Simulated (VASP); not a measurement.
# FeO (Wuestite): elastic constants with PBEsol

Crystal: FeO (Wuestite).

```
CELL_PARAMETERS angstrom
0.00000 2.15540 2.15540
2.15540 0.00000 2.15540
2.15540 2.15540 0.00000
ATOMIC_POSITIONS crystal
Fe 0.00000 0.00000 0.00000
O 0.50000 0.50000 0.50000
```

| Property | Result |
| --- | --- |
| Program | VASP 6.6.1 |
| Task | elastic constants |
| Functional | PBEsol |
| Potentials or basis | VASP PAW PBE potentials, release 64 (Fe, O) |
| Cutoff | 600 eV |
| k mesh | 10 × 10 × 10 |
| Occupations | fermi-dirac, width 0.05 eV |
| Spin | collinear spin, ferromagnetic start |
| Starting moments | [3.0, 0.0] μB |
| Dipole correction | no |
| Ions in elastic constants | relaxed |
| Further INCAR settings | ALGO = Normal; EDIFF = 1e-08; NBANDS = 18; IBRION = 6; POTIM = 0.015; NSW = 1; ISIF = 3 |

| Property | Result |
| --- | --- |
| Net moment | 4.00 μB per cell |
| Site moments | Fe +3.61; O +0.30 μB |
| Valence electrons inside the program's atomic spheres | Fe 6.74; O 4.96 |
| Elastic constants C11, C12, C44 | 236, 137, 39 GPa |
| Voigt bulk modulus | 170 GPa |
| Highest phonon frequency at Γ, LO-TO splitting left out | 228 cm⁻¹ |

Phonon frequencies in cm⁻¹ (negative: imaginary):
| q point | frequencies |
| --- | --- |
| (0.000, 0.000, 0.000) | 0 0 0 228 228 228 |

Elastic tensor in Voigt notation (GPa, in the Cartesian axes of the cell as first typed):
```
236 137 137   0   0   0
137 236 137   0   0   0
137 137 236   0   0   0
  0   0   0  39   0   0
  0   0   0   0  39   0
  0   0   0   0   0  39
```

Clamped-ion elastic tensor (GPa):
```
236 137 137   0   0   0
137 236 137   0   0   0
137 137 236   0   0   0
  0   0   0  39   0   0
  0   0   0   0  39   0
  0   0   0   0   0  39
```

Wall time 15 min on 1 thread of Intel Xeon 6975P-C, on a shared host, peak memory 0.47 GiB.

Note on the elastic constants: the cell is under a tension of 8.4 GPa (a pressure of −8.4 GPa), the mean of the first three numbers on the first "in kB" line of OUTCAR. By the convention of its IBRION = 6 tables, VASP leaves the pressure out of the nine constants of the upper-left block (C11, C12, …, C33). The slopes of stress against strain, which give the moduli and decide stability, include it. So 8.4 GPa was taken from those nine, and the others, such as C44, are unchanged. That makes C11 236 GPa in place of 245, and the Voigt bulk modulus 170 GPa in place of 179.

Caveat: the cell is under stress, which shifts elastic constants; the PAW data sets were made with another functional, which shifts forces and pressure a little; a cell with one magnetic atom can't hold antiferromagnetic order, which such compounds often take.
